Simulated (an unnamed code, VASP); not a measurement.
**SiTeS: VASP beside the unnamed code**

```
CELL_PARAMETERS angstrom
3.38929 0.00000 0.00000
0.00000 3.38929 0.00000
0.00000 0.00000 5.64876
ATOMIC_POSITIONS crystal
Si 0.00000 0.00000 0.00000
Te 0.00000 0.00000 0.50000
S 0.50000 0.50000 0.00000
```

Alike in both runs: functional PBE; k mesh 6 × 6 × 4; occupations gaussian, width 0.1 eV; no spin polarisation.

The unnamed code relaxed the structure, and its values are those at the end. VASP's run is a single point on that final structure, the one shown.

|  | VASP | unnamed code |
| --- | --- | --- |
| version | VASP 6.6.1 | unnamed code |
| potentials or method | VASP PAW PBE potentials, release 64 (Si, Te, S) | scalar-relativistic, plane waves, PAW |
| plane-wave cutoff (eV) | 520 | 420 |
| valence electrons in the cell | 16 | 26 |

The unnamed code gave:

| Quantity | Value |
| --- | --- |
| gap on the k mesh at the Fermi level (eV) | none |
| pressure (GPa) | -0.2 |

What did VASP give for the same quantities?

gap on the k mesh at the Fermi level (eV): none; pressure (GPa): -0.3.

A gap of «none» marks a metal or a gap that the smearing closes. VASP's potentials hold 16 valence electrons a cell and the unnamed code's 26, so a difference there can come from the potentials and not from the codes.

Neither program's run includes spin-orbit coupling.

Time and hardware:

- unnamed code: 11 s of wall time on 1 thread of an Intel Xeon at 2.5 GHz (Skylake/Cascade Lake), started by `dft run input.yaml --threads 1 --pin off --max-ram 2560MiB --backend cpu --events-out ev --progress --plain --runs-dir out`.

Each time is that of a single run on a host shared with other jobs, which can slow it. The unnamed code's time covers its whole relaxation, of 2 steps. The unnamed code was a development build.
